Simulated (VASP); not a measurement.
Write the native input for VASP 6.6.1 that does the following.

| Quantity | Value |
| --- | --- |
| Task | single point |
| Functional | PBE |
| Potentials or basis | VASP PAW PBE potentials, release 64 (Al, Ni) |
| Cutoff | 520 eV |
| k mesh | 1 × 1 × 13 |
| Occupations | gaussian, width 0.05 eV |
| Spin | no spin polarisation |
| Dipole correction | no |
| Further INCAR settings | ALGO = Normal; EDIFF = 1e-07; NBANDS = 44 |

The structure of AlNi lies in POSCAR:

```
AlNi
1.0
   13.1000000000      0.0000000000      0.0000000000
    0.0000000000     13.6000000000      0.0000000000
    0.0000000000      0.0000000000      3.8544276536
Al Ni
5 5
Direct
    0.3505537913      0.5565510567      0.0000000000
    0.6621395734      0.5527003988      0.0000000000
    0.6600060038      0.3499302903      0.0000000000
    0.4954679008      0.5586415533      0.5000000000
    0.4977739393      0.3379722938      0.5000000000
    0.5134543304      0.6576764117      0.0000000000
    0.4931132328      0.4366318659      0.0000000000
    0.3580248341      0.4524960897      0.5000000000
    0.6395792313      0.6522788407      0.5000000000
    0.6422106719      0.4451211990      0.5000000000
```

These files were run (other wordings do the same):

INCAR

```
SYSTEM = AlNi
PREC     = Accurate       ! precision mode
ENCUT    = 520            ! plane-wave cutoff, eV
EDIFF    = 1E-7           ! SCF threshold, eV
ISMEAR   = 0              ! smearing method
SIGMA    = 0.05           ! smearing width, eV
LREAL    = .False.        ! projectors in reciprocal space
LASPH    = .True.         ! aspherical terms in the spheres
NELM     = 100            ! most SCF steps
ALGO     = Normal         ! electronic algorithm
ISIF     = 2              ! what is computed and relaxed
LWAVE    = .False.        ! write WAVECAR
LCHARG   = .True.         ! write CHGCAR
GGA      = PE             ! functional
LELF     = .True.         ! ELF
LVHAR    = .True.       
NBANDS   = 44             ! bands
```

KPOINTS

```
Automatic mesh
0
Gamma
  1 1 13
  0 0 0
```

Potentials or basis: VASP PAW PBE potentials, release 64 (Al, Ni).

Command:

```console
$ cat potpaw_PBE.64/Al/POTCAR potpaw_PBE.64/Ni/POTCAR > POTCAR
$ mpirun -np 1 vasp_std > vasp.out
```

It gave:

- Largest force: 0.032 eV/Å
- Band gap on the k mesh: zero (an odd number of electrons rules out a gap without spin polarisation)

Run time: 6.7 min on 1 thread of Intel(R) Xeon(R) 6975P-C (Granite Rapids) (shared host), peak memory 0.68 GiB.
